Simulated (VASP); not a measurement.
Crystal: KCl.

```
K Cl
1.0
    -0.05331    3.14485    3.14485
     3.14485   -0.05331    3.14485
     3.09154    3.09154    0.00000
K Cl
1 1
Direct
  0.00000 0.00000 0.00000
  0.50000 0.50000 0.50000
```

This cell differs from its parent crystal: shear xy strain -3.4%.

Base run:

| Property | Result |
| --- | --- |
| Program | VASP 6.6.1 |
| Functional | r2SCAN |
| Potentials or basis | VASP PAW PBE potentials, release 64 (K_sv, Cl) |
| Cutoff | 520 eV |
| k mesh | 8 × 8 × 8 |
| Occupations | gaussian, width 0.01 eV |
| Spin | no spin polarisation |

Its results: band gap on the k mesh 5.80 eV; pressure 0.0 GPa.

Task: The run is repeated on the same cell with these changes: functional from r2SCAN to PBE; occupations from gaussian, width 0.01 eV to fermi-dirac, width 0.02 eV. What comes out?

Result: Band gap on the k mesh 5.16 eV; pressure 0.8 GPa.

Caveats: the PAW data sets were made with another functional, which shifts forces and pressure a little (at least some runs).

A k mesh can miss the band edges.

Wall times with 2 atoms in the input: PBE single point, 51 s; r2SCAN single point, 2.5 min. They ran on one MPI rank of Intel Xeon 6975P-C (Granite Rapids). Launch command: `mpirun -np 1 vasp_std > vasp.out`. Each time covers all that its run computed. The hosts were shared with other jobs, which can slow a run.
